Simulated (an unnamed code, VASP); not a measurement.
# One calculation of CaO, two programs

File INCAR:

```
SYSTEM = CaO
  PREC = Accurate
  ENCUT = 600
  EDIFF = 1E-6
  ISMEAR = 0
  SIGMA = 0.02
  LREAL = .False.
  LASPH = .True.
  NELM = 120
  ALGO = Normal
  ISIF = 2
  LWAVE = .False.
  LCHARG = .False.
  NBANDS = 15
  GGA_COMPAT = .False.
```

Contents of KPOINTS:

```
Automatic mesh
0
Gamma
  8 8 8
  0 0 0
```

POSCAR

```
CaO
1.0
    0.0000000000      2.3058976280      2.3058976280
    2.3058976280      0.0000000000      2.3058976280
    2.3058976280      2.3058976280      0.0000000000
Ca O
1 1
Direct
    0.0000000000      0.0000000000      0.0000000000
    0.5000000000      0.5000000000      0.5000000000
```

Input for the unnamed code:

```yaml
crystal:
  lattice:
    - [0.0, 2.305897628, 2.305897628]
    - [2.305897628, 0.0, 2.305897628]
    - [2.305897628, 2.305897628, 0.0]
  atoms:
    - { symbol: Ca, position: [0.0, 0.0, 0.0] }
    - { symbol: O, position: [0.5, 0.5, 0.5] }
basis:
  ecutwfc: 420
kpoints:
  mp_grid: { grid: [8, 8, 8] }
hamiltonian:
  xc: lda
scf:
  occupations: { method: gaussian, width: 0.02 }
output:
  forces: true
  stress: true
  eigenvalues: true
```

Alike in both runs: task single point; functional LDA; k mesh 8 × 8 × 8; occupations gaussian, width 0.02 eV; no spin polarisation.

|  | VASP | unnamed code |
| --- | --- | --- |
| version | VASP 6.6.1 | unnamed code |
| potentials or method | VASP PAW LDA potentials, release 64 (Ca_sv, O) | scalar-relativistic, plane waves, PAW |
| plane-wave cutoff (eV) | 600 | 420 |
| valence electrons in the cell | 16 | 16 |

```csv
,VASP,unnamed code,unnamed code less VASP
gap on the k mesh at the Fermi level (eV),3.36,3.39,+0.035
least direct gap on the mesh (eV),3.69,3.72,+0.034
pressure (GPa),10.2,9.1,-1.12
```

LDA's correlation is that of Perdew and Zunger in VASP and of Perdew and Wang (1992) in the unnamed code.

Cost of the runs:

- unnamed code: 0.58 s of wall time on 1 thread of an Intel Xeon at 2.3 GHz, started by `dft run input.yaml --threads 1 --pin off --max-ram 3072MiB --backend cpu --events-out ev --progress --plain --runs-dir out`.

Each time is that of a single run on a host shared with other jobs, which can slow it. A time includes anything else that the run computed. The unnamed code was a development build.
